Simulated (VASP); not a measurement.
# La4MgTi3O12 (P-1) in VASP: notebook, part 2 of 2

VASP 6.6.1. Earlier steps stand in the parts before.

### Step 3. Electric field gradients, r2SCAN

Contents of POSCAR:

```
La4MgTi3O12
1.0
    5.5973434570      0.0000000000      0.0000000000
   -0.0165716647      5.6585279861      0.0000000000
   -0.0001643715     -0.0153610930      7.9359403172
La Mg Ti O
4 1 3 12
Direct
    0.0066570000      0.0386040000      0.2534770000
    0.4925810000      0.5434140000      0.2540440000
    0.5074190000      0.4565860000      0.7459560000
    0.9933430000      0.9613960000      0.7465230000
    0.5000000000      0.0000000000      0.5000000000
    0.0000000000      0.5000000000      0.0000000000
    0.0000000000      0.5000000000      0.5000000000
    0.5000000000      0.0000000000      0.0000000000
    0.0761500000      0.5178650000      0.7485820000
    0.2159240000      0.7846050000      0.0400040000
    0.1988630000      0.7891040000      0.4572510000
    0.2864440000      0.2847560000      0.0422140000
    0.2895390000      0.3022620000      0.4590180000
    0.4182420000      0.0223210000      0.7548350000
    0.5817580000      0.9776790000      0.2451650000
    0.7104610000      0.6977380000      0.5409820000
    0.7135560000      0.7152440000      0.9577860000
    0.8011370000      0.2108960000      0.5427490000
    0.7840760000      0.2153950000      0.9599960000
    0.9238500000      0.4821350000      0.2514180000
```

Contents of INCAR.step1:

```
PREC     = Accurate       # precision mode
ENCUT    = 520            # plane-wave cutoff, eV
ISMEAR   = -1             # smearing method
SIGMA    = 0.05           # smearing width, eV
LREAL    = Auto         
LASPH    = T              # aspherical terms in the spheres
NELM     = 60             # most SCF steps
NBANDS   = 93             # bands
GGA      = PE             # functional
ALGO     = Normal         # electronic algorithm
EDIFF    = 1E-4           # SCF threshold, eV
LWAVE    = T              # write WAVECAR
LCHARG   = F              # write CHGCAR
KPAR     = 4
```

Contents of INCAR.step2:

```
PREC     = Accurate       # precision mode
ENCUT    = 520            # plane-wave cutoff, eV
EDIFF    = 1E-8           # SCF threshold, eV
ISMEAR   = -1             # smearing method
SIGMA    = 0.05           # smearing width, eV
LREAL    = Auto         
LASPH    = T              # aspherical terms in the spheres
NELM     = 60             # most SCF steps
ALGO     = Normal         # electronic algorithm
ISIF     = 2              # what is computed and relaxed
LWAVE    = F              # write WAVECAR
LCHARG   = F              # write CHGCAR
METAGGA  = R2SCAN         # meta-GGA
LMIXTAU  = T            
LEFG     = T            
NBANDS   = 93             # bands
ISTART   = 1            
KPAR     = 4
```

Contents of KPOINTS:

```
regular mesh
0
Gamma
  6 6 4
```

Potentials or basis: VASP PAW PBE potentials, release 64 (La, Mg, Ti_sv, O).

Started as:

```bash
cat potpaw_PBE.64/La/POTCAR potpaw_PBE.64/Mg/POTCAR potpaw_PBE.64/Ti_sv/POTCAR potpaw_PBE.64/O/POTCAR > POTCAR
cp INCAR.step1 INCAR
mpirun -np 4 vasp_std > vasp.out
cp INCAR.step2 INCAR
mpirun -np 4 vasp_std > vasp.out
```

OUTCAR:

```text
PREC = Accurate
   ENCUT = 520
   EDIFF = 1E-8
   ISMEAR = -1
   LREAL = Auto
   LASPH = T
   NELM = 60
   ISIF = 2
   METAGGA = R2SCAN
   ISTART = 1

 ion  position               nearest neighbor table
   1  0.007  0.039  0.253-  15 2.40  11 2.40  10 2.51  20 2.55  12 2.68  13 2.71  18 2.75   7 3.26
                             6 3.30   5 3.39   5 3.45
   2  0.493  0.543  0.254-  13 2.41  20 2.44  12 2.51  15 2.51  10 2.68  11 2.69  16 2.72   5 3.24
                             8 3.28   5 3.65
   3  0.507  0.457  0.746-  16 2.41   9 2.44  17 2.51  14 2.51  19 2.68  18 2.69  13 2.72   5 3.24
                             8 3.28   5 3.65
   4  0.993  0.961  0.747-  14 2.40  18 2.40  19 2.51   9 2.55  17 2.68  16 2.71  11 2.75   7 3.26
                             6 3.30   5 3.39   5 3.45
   5  0.500  0.000  0.500-  14 2.08  15 2.08  11 2.09  18 2.09  16 2.11  13 2.11   2 3.24   3 3.24
                             1 3.39   4 3.39   1 3.45   4 3.45   3 3.65   2 3.65
   6  0.000  0.500  0.000-  10 2.04  19 2.04   9 2.04  20 2.04  12 2.04  17 2.04   1 3.30   4 3.30

   7  0.000  0.500  0.500-  13 2.00  16 2.00  11 2.01  18 2.01   9 2.02  20 2.02   1 3.26   4 3.26

   8  0.500  0.000  0.000-  14 2.00  15 2.00  10 2.03  19 2.03  17 2.04  12 2.04   2 3.28   3 3.28

   9  0.076  0.518  0.749-   7 2.02   6 2.04   3 2.44   4 2.55
  10  0.216  0.785  0.040-   8 2.03   6 2.04   1 2.51   2 2.68
  11  0.199  0.789  0.457-   7 2.01   5 2.09   1 2.40   2 2.69   4 2.75
  12  0.286  0.285  0.042-   8 2.04   6 2.04   2 2.51   1 2.68
  13  0.290  0.302  0.459-   7 2.00   5 2.11   2 2.41   1 2.71   3 2.72
  14  0.418  0.022  0.755-   8 2.00   5 2.08   4 2.40   3 2.51
  15  0.582  0.978  0.245-   8 2.00   5 2.08   1 2.40   2 2.51
  16  0.710  0.698  0.541-   7 2.00   5 2.11   3 2.41   4 2.71   2 2.72
  17  0.714  0.715  0.958-   8 2.04   6 2.04   3 2.51   4 2.68
  18  0.801  0.211  0.543-   7 2.01   5 2.09   4 2.40   3 2.69   1 2.75
  19  0.784  0.215  0.960-   8 2.03   6 2.04   4 2.51   3 2.68
  20  0.924  0.482  0.251-   7 2.02   6 2.04   2 2.44   1 2.55

  LATTYP: Found a triclinic cell.
 ALAT       =     7.9475752760
 B/A-ratio  =     0.7042831634
 C/A-ratio  =     0.9985379075
 COS(alpha) =     0.0000207123
 COS(beta)  =     0.0013926790
 COS(gamma) =     0.7021980414

  Lattice vectors:

 A1 = (   5.5807717923,   5.6585279861,   0.0000000000)
 A2 = (   5.5973434570,   0.0000000000,   0.0000000000)
 A3 = (   0.0001643715,   0.0153610930,  -7.9359403172)

Analysis of symmetry for initial positions (statically):
=====================================================================
 Subroutine PRICEL returns:
 Original cell was already a primitive cell.

 Routine SETGRP: Setting up the symmetry group for a
 triclinic supercell.

 Subroutine GETGRP returns: Found  2 space group operations
 (whereof  2 operations were pure point group operations)
 out of a pool of  2 trial point group operations.

The static configuration has the point symmetry S_2 .

Analysis of symmetry for dynamics (positions and initial velocities):
=====================================================================
 Subroutine PRICEL returns:
 Original cell was already a primitive cell.

 Routine SETGRP: Setting up the symmetry group for a
 triclinic supercell.

[... 178 lines left out ...]
 number of electron     153.9999983 magnetization

 Free energy of the ion-electron system (eV)
  ---------------------------------------------------
  ext. energy  EPLUGINS =         0.00000000
  ---------------------------------------------------
  free energy    TOTEN  =      -304.94688301 eV

  energy without entropy =     -304.87141657  energy(sigma->0) =     -304.90914979

 E-fermi :   9.7208     XC(G=0): -11.9391

 val. band max:        9.7139961638   @ k =   0.0000  -0.3333   0.2500
 cond. band min:       9.7252023938   @ k =  -0.1667  -0.1667   0.2500
 fundamental gap:      0.0112062300
 Fermi energy:         9.7208021435

 k-point     1 :       0.0000    0.0000    0.0000
  band No.  band energies     occupation
      1     -51.6512      2.00000
      2     -51.4754      2.00000
      3     -51.3001      2.00000
      4     -26.9682      2.00000
      5     -26.8853      2.00000
      6     -26.8592      2.00000
[... 2197 lines left out ...]
     88      11.4578      0.00000
     89      11.4996      0.00000

 [... further k-points ...]

 [bands above 89 left out]

------------------------ aborting loop because EDIFF is reached ----------------------------------------

  FORCE on cell =-STRESS in cart. coord.  units (eV):
  Direction    XX          YY          ZZ          XY          YZ          ZX
  --------------------------------------------------------------------------------------
  -------------------------------------------------------------------------------------
  Total       -5.6142487     -5.5880559     -6.0135978     -0.1288379      0.3755330      0.0776893
  in kB      -35.7864328    -35.6194746    -38.3319703     -0.8212405      2.3937282      0.4952085
  external PRESSURE =     -36.5792926 kB  Pullay stress =       0.0000000 kB

 VOLUME and BASIS-vectors are now :
 -----------------------------------------------------------------------------
  energy-cutoff  :      520.00
  volume of cell :      251.35
      direct lattice vectors                 reciprocal lattice vectors
     5.597343457  0.000000000  0.000000000     0.178656180  0.000523216  0.000004713
    -0.016571665  5.658527986  0.000000000     0.000000000  0.176724406  0.000342074
    -0.000164371 -0.015361093  7.935940317     0.000000000  0.000000000  0.126009012

 POSITION                                       TOTAL-FORCE (eV/Angst)
 -----------------------------------------------------------------------------------
      0.03658      0.21455      2.01158         0.015200      0.017454      0.002719
      2.74810      3.07102      2.01608         0.011009      0.003206      0.006956
      2.83251      2.57215      5.91986        -0.011009     -0.003206     -0.006956
      5.54403      5.42862      5.92436        -0.015200     -0.017454     -0.002719
      2.79859     -0.00768      3.96797         0.000000      0.000000      0.000000
     -0.00829      2.82926      0.00000        -0.000000     -0.000000      0.000000
[... 12 lines left out ...]
      4.38502      1.20407      7.61847         0.042756      0.117786      0.052821
      5.16307      2.72431      1.99524         0.119967      0.071807     -0.090354
 -----------------------------------------------------------------------------------
    total drift:                                0.000000     -0.000000     -0.000000

  FREE ENERGIE OF THE ION-ELECTRON SYSTEM (eV)
  ---------------------------------------------------
  free  energy   TOTEN  =      -304.9468830103 eV

  energy  without entropy=     -304.8714165673  energy(sigma->0) =     -304.90914979

 Electric field gradients (V/A^2)
---------------------------------------------------------------------
 ion       V_xx      V_yy      V_zz      V_xy      V_xz      V_yz
---------------------------------------------------------------------
   1     -35.941    10.575    25.366    83.036    -3.766    20.487
   2     -22.104    -2.054    24.159   -98.335     4.451    18.263
   3     -22.104    -2.054    24.159   -98.335     4.451    18.263
   4     -35.941    10.575    25.366    83.036    -3.766    20.487
   5       0.387     1.636    -2.023    -1.021     0.379    -1.780
   6       2.725    -5.295     2.570     0.300    -1.531     9.925
[... 12 lines left out ...]
  19       2.466     0.570    -3.037     3.786     7.832    -5.482
  20      -9.677     0.868     8.809    -3.223    -0.484    -1.715
---------------------------------------------------------------------

 Electric field gradients after diagonalization (V/A^2)
 (convention: |V_zz| > |V_xx| > |V_yy|)
----------------------------------------------------------------------
 ion       V_xx      V_yy      V_zz     asymmetry (V_yy - V_xx)/ V_zz
----------------------------------------------------------------------
   1      77.439    23.368  -100.807       0.536
   2      88.534    24.163  -112.697       0.571
   3      88.534    24.163  -112.697       0.571
   4      77.439    23.368  -100.807       0.536
   5      -2.746    -0.096     2.842       0.933
   6       9.493     2.628   -12.122       0.566
[... 12 lines left out ...]
  19       8.018     4.074   -12.091       0.326
  20       9.166     1.463   -10.629       0.725
----------------------------------------------------------------------

           NMR quadrupolar parameters

 Cq : quadrupolar parameter    Cq=e*Q*V_zz/h
 eta: asymmetry parameters     (V_yy - V_xx)/ V_zz
 Q  : nuclear electric quadrupole moment in mb (millibarn)
----------------------------------------------------------------------
 ion       Cq(MHz)       eta       Q (mb)
----------------------------------------------------------------------
   1      -0.244       0.536       1.000
   2      -0.272       0.571       1.000
   3      -0.272       0.571       1.000
   4      -0.244       0.536       1.000
   5       0.007       0.933       1.000
   6      -0.029       0.566       1.000
[... 12 lines left out ...]
  19      -0.029       0.326       1.000
  20      -0.026       0.725       1.000
----------------------------------------------------------------------
```

Wall time 56 min (4 MPI ranks of Intel Xeon 6975P-C (Granite Rapids), shared host); peak memory 1.1 GiB.

What came out:

* Free energy: -304.9469 eV
* Pressure: -3.7 GPa
* Largest force: 0.166 eV/Å
* Band gap on the k mesh: zero (bands 77 and 78 overlap by 0.55 eV)
* Largest electric field gradient by atom: La -100.8, -112.7 (each value once); Mg +2.8; Ti -12.1, -13.2, -17.5; O -10.6, -12.1, -14.7, -13.3, +11.6, -6.2 (each value once) V/Å²

Forces in eV/Å, atoms in the order of the input:
```
La   0.015  0.017  0.003
La   0.011  0.003  0.007
La  -0.011 -0.003 -0.007
La  -0.015 -0.017 -0.003
Mg   0.000  0.000  0.000
Ti   0.000  0.000  0.000
Ti   0.000  0.000  0.000
Ti   0.000  0.000  0.000
O   -0.120 -0.072  0.090
O   -0.043 -0.118 -0.053
O    0.035 -0.087  0.080
O   -0.061 -0.043 -0.071
O   -0.059 -0.046  0.068
O    0.110 -0.075  0.047
O   -0.110  0.075 -0.047
O    0.059  0.046 -0.068
O    0.061  0.043  0.071
O   -0.035  0.087 -0.080
O    0.043  0.118  0.053
O    0.120  0.072 -0.090
```

Stress tensor (GPa, compression positive):
```
-3.58 -0.08  0.05
-0.08 -3.56  0.24
 0.05  0.24 -3.83
```

Electric field gradients, principal values (V/Å²):
| atom | least | middle | greatest (by size) |
| --- | --- | --- | --- |
| 1 La | 23.368 | 77.439 | -100.807 |
| 2 La | 24.163 | 88.534 | -112.697 |
| 3 La | 24.163 | 88.534 | -112.697 |
| 4 La | 23.368 | 77.439 | -100.807 |
| 5 Mg | -0.096 | -2.746 | 2.842 |
| 6 Ti | 2.628 | 9.493 | -12.122 |
| 7 Ti | 3.613 | 9.603 | -13.216 |
| 8 Ti | 5.184 | 12.338 | -17.523 |
| 9 O | 1.463 | 9.166 | -10.629 |
| 10 O | 4.074 | 8.018 | -12.091 |
| 11 O | 1.248 | 13.448 | -14.695 |
| 12 O | 4.930 | 8.411 | -13.341 |
| 13 O | -0.130 | -11.516 | 11.646 |
| 14 O | 0.722 | 5.510 | -6.232 |
| 15 O | 0.722 | 5.510 | -6.232 |
| 16 O | -0.130 | -11.516 | 11.646 |
| 17 O | 4.930 | 8.411 | -13.341 |
| 18 O | 1.248 | 13.448 | -14.695 |
| 19 O | 4.074 | 8.018 | -12.091 |
| 20 O | 1.463 | 9.166 | -10.629 |

Caveat: the cell stands under tension; without QUAD_EFG the Cq values of the log hold for a quadrupole moment of 1 mb, not for the nuclei; the PAW data sets were made with another functional, which shifts forces and pressure a little; spin-orbit coupling is left out, which moves the levels of the heavy elements; semilocal functionals often make such compounds metallic where correlation or magnetic order opens a gap, which also shifts bond lengths.
